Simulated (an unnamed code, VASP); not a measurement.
One calculation of Ta3Cu, two programs

File INCAR:

```
AGGAC = 1.0
AGGAX = 1.0
ALDAC = 0.0
ALDAX = 1.0
ALGO = Fast
EDIFF = 1E-6
EDIFFG = -0.01
ENCUT = 600
GGA = B5
IBRION = 2
ISIF = 3
ISMEAR = -1
LASPH = True
LCHARG = False
LREAL = False
LWAVE = False
NELM = 80
NSW = 60
PREC = Accurate
SIGMA = 0.05
```

The input KPOINTS:

```
k-points
0
Gamma
  9 9 9
```

POSCAR

```
Ta3Cu
1.0
   -2.0065070000      2.0065070000      4.2081700000
    2.0065070000     -2.0065070000      4.2081700000
    2.0065070000      2.0065070000     -4.2081700000
Ta Cu
3 1
Direct
    0.5000000000      0.5000000000      0.0000000000
    0.2500000000      0.7500000000      0.5000000000
    0.7500000000      0.2500000000      0.5000000000
    0.0000000000      0.0000000000      0.0000000000
```

Contents of input.yaml:

```yaml
crystal:
  lattice:
    - [-2.006507, 2.006507, 4.20817]
    - [2.006507, -2.006507, 4.20817]
    - [2.006507, 2.006507, -4.20817]
  atoms:
    - { symbol: Ta, position: [0.5, 0.5, 0.0] }
    - { symbol: Ta, position: [0.25, 0.75, 0.5] }
    - { symbol: Ta, position: [0.75, 0.25, 0.5] }
    - { symbol: Cu, position: [0.0, 0.0, 0.0] }
hamiltonian:
  xc: blyp
  pseudopotentials: { kind: paw }
kpoints:
  mp_grid: { grid: [9, 9, 9] }
scf:
  occupations: { method: fermi_dirac, width: 0.05 }
output:
  forces: true
  stress: true
  eigenvalues: true
  write_density: true
  write_potential: true
  elf: true
  volumetric_format: npy
relax:
  f_tol: 0.01
  max_steps: 40
  cell: { stress_tol: 0.05 }
```

Alike in both runs: task relaxation of cell and atoms; functional BLYP; k mesh 9 × 9 × 9; occupations fermi-dirac, width 0.05 eV; no spin polarisation.

|  | VASP | unnamed code |
| --- | --- | --- |
| version | VASP 6.6.1 | unnamed code |
| potentials or method | VASP PAW PBE potentials, release 64 (Ta_pv, Cu) | unnamed-code PAW |
| plane-wave cutoff (eV) | 600 | 420 |
| valence electrons in the cell | 44 | 58 |

```tsv
	VASP	unnamed code	unnamed code less VASP
gap on the k mesh at the Fermi level, each at its own relaxed structure (eV)	none	none	-
relaxed volume (Å³/atom)	17.68	17.59	-0.092
relaxed length of the cell vector where the two differ most in proportion (Å)	5.132	5.130	-0.0025
```

VASP's potentials were made for PBE, not for BLYP. A gap of «none» marks a metal or a gap that the smearing closes. VASP's potentials hold 44 valence electrons a cell and the unnamed code's 58, so a difference there can come from the potentials and not from the codes.

Neither program's run includes spin-orbit coupling. Noted on the unnamed code's run: the plane-wave basis is chosen anew once the cell has moved, so the energies of steps on either side of that aren't comparable.

How long it took:

- unnamed code: 37 s of wall time on 2 threads of an Arm Neoverse V2, started by `dft run input.yaml --threads 2 --pin off --max-ram 5632MiB --backend cpu --events-out ev --progress --plain --runs-dir out`.

Each time is that of a single run on a shared host, so it is rough. The unnamed code's time covers its whole relaxation, of 6 steps. The unnamed code was a development build. These times show the scale of the cost.
